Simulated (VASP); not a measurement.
Input of a VASP 6.6.1 run:

INCAR

```
ALGO = Normal
EDIFF = 1E-6
ENCUT = 500
GGA = PS
GGA_COMPAT = False
ISIF = 2
ISMEAR = 0
LASPH = True
LCHARG = False
LMAXMIX = 4
LORBIT = 11
LORBMOM = True
LREAL = False
LSORBIT = True
LWAVE = False
MAGMOM = 0 0 0 0 0 0
NBANDS = 30
NELM = 200
PREC = Accurate
SIGMA = 0.05
```

The input KPOINTS:

```
k-points
0
Gamma
  6 6 6
```

POSCAR

```
AgI
1.0
    0.0000000000      3.1927575793      3.1927575793
    3.1927575793      0.0000000000      3.1927575793
    3.1927575793      3.1927575793      0.0000000000
Ag I
1 1
Direct
    0.0000000000      0.0000000000      0.0000000000
    0.7500000000      0.7500000000      0.7500000000
```

Potentials or basis: VASP PAW PBE potentials, release 64 (Ag, I).

Launch:

```sh
$ cat potpaw_PBE.64/Ag/POTCAR potpaw_PBE.64/I/POTCAR > POTCAR
$ mpirun -np 1 vasp_ncl > vasp.out
```

Q: What does it give for the pressure?

A: 1.1 GPa.

Q: What does it give for the net moment?

A: 0.00 μB per cell.

Moments on the atoms (μB; x, y, z):
```
Ag  0.00 0.00 0.00
I   0.00 0.00 0.00
```

Caveat: the PAW data sets were made with another functional, which shifts forces and pressure a little.

Cost: a run of the PBEsol single point with spin-orbit coupling behind this (2 atoms in its input) took 67 s on one MPI rank of Intel Xeon 6975P-C (Granite Rapids). The host was shared, so the time is rough.
